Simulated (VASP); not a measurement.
Crystal: CuO2.

```
Cu O
1.0
     1.41261   -5.21075    0.00000
     1.41261    5.21075    0.00000
     0.00000    0.00000    4.34342
Cu O
2 4
Cartesian
  1.4126 3.4677 3.2576
  1.4126 -3.4677 1.0859
  1.4126 -3.0115 3.2576
  1.4126 3.0115 1.0859
  1.4126 -0.5366 3.2576
  1.4126 0.5366 1.0859
```

| Item | Value |
| --- | --- |
| Program | VASP 6.6.1 |
| Task | relaxation of cell and atoms |
| Functional | LDA |
| Potentials or basis | VASP PAW LDA potentials, release 64 (Cu, O) |
| Cutoff | 800 eV |
| k mesh | 10 × 10 × 6 |
| Occupations | fermi-dirac, width 0.05 eV |
| Spin | no spin polarisation |

At the start: pressure -13.8 GPa; volume 10.66 Å³/atom.

Question: Where does the relaxation end?

Answer: Over 21 steps the energy falls by 91.0 meV/atom and the volume is 8.82 Å³/atom (-17.2 %); space group Cmcm (No. 63, to 0.1 Å) before and after.

The path:
```
step  energy change (eV)  largest force (eV/Å)  pressure (GPa)  volume (Å³)
   1              0.0000                0.6944          -13.81        63.94
   2              0.0275                1.6515           16.94        55.81
   3             -0.2163                0.4272           -1.20        59.75
   4             -0.2164                0.4486           -0.90        59.67
   5             -0.2573                0.3369           -0.68        58.73
   6             -0.3259                0.5087            1.86        55.91
   7             -0.3318                0.6809            4.17        54.63
   8             -0.3588                0.5410            2.77        54.56
   9             -0.4190                0.3619           -0.56        54.33
  10             -0.4851                0.6078           -4.31        53.79
  11             -0.4963                0.5903           -1.94        53.00
  12             -0.4977                0.5922           -2.54        53.19
  13             -0.5149                0.4825           -1.06        52.93
  14             -0.5289                0.2120            2.47        52.36
  15             -0.5376                0.1231            1.47        52.66
  16             -0.5419                0.1780            0.09        53.09
  17             -0.5438                0.0876           -0.27        53.12
  18             -0.5448                0.0667           -0.72        53.16
  19             -0.5458                0.0520            0.04        52.94
  20             -0.5458                0.0480            0.20        52.89
  21             -0.5461                0.0053            0.01        52.92
```

Final structure:
```
Cu O
1.0
     1.46403   -4.91379    0.00000
     1.46403    4.91379    0.00000
     0.00000    0.00000    3.67823
Cu O
2 4
Direct
  0.15610 0.84390 0.75000
  0.84390 0.15610 0.25000
  0.79403 0.20597 0.75000
  0.20597 0.79403 0.25000
  0.52789 0.47211 0.75000
  0.47211 0.52789 0.25000
```

Caveat: the volume moved by over 15 % at a fixed basis, so the end points are rough.

Run time: the LDA cell relaxation behind this (6 atoms in its input) took 20 min (wall time) on 8 MPI ranks of Intel Xeon Platinum 8488C (Sapphire Rapids). Command: `mpirun -np 8 vasp_std > vasp.out`. The host was shared with other jobs, which can slow a run.
